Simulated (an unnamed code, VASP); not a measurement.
# One calculation of Sn, two programs

```xyz
1
Lattice="-1.8641 1.8641 1.9573 1.8641 -1.8641 1.9573 1.8641 1.8641 -1.9573" Properties=species:S:1:pos:R:3 pbc="T T T"
Sn    0.0000    0.0000    0.0000
```

Alike in both runs: task single point; functional PBEsol; dispersion D3(BJ); k mesh 20 × 20 × 20; occupations gaussian, width 0.15 eV; no spin polarisation.

|  | VASP | unnamed code |
| --- | --- | --- |
| version | VASP 6.6.1 | unnamed code |
| potentials or method | VASP PAW PBE potentials, release 64 (Sn_d) | scalar-relativistic, plane waves, PAW |
| plane-wave cutoff (eV) | 520 | 420 |
| valence electrons in the cell | 14 | 14 |

|  | VASP | unnamed code | unnamed code less VASP |
| --- | --- | --- | --- |
| gap on the k mesh at the Fermi level (eV) | none | none | - |
| pressure (GPa) | -4.4 | -4.4 | 0.00 |
| traceless stress, the component that is largest in VASP (GPa) | 0.49 | 0.49 | -0.001 |

VASP's potentials were made for PBE, not for PBEsol. A gap of «none» marks a metal or a gap that the smearing closes.

Time and hardware:

|  | VASP | unnamed code |
| --- | --- | --- |
| wall time | not given | 23 s |
| run on | 1 core | 1 thread |
| processor | Intel Xeon 6975P-C (Granite Rapids) | Intel Xeon at 2.5 GHz (Skylake/Cascade Lake) |
| launch command | `mpirun -np 1 vasp_std > vasp.out` | `dft run input.yaml --threads 1 --pin off --max-ram 2560MiB --backend cpu --events-out ev --progress --plain --runs-dir out` |

Each run was timed once on a host shared with other jobs, which can slow it. A time includes anything else that the run computed. The unnamed code was a development build.
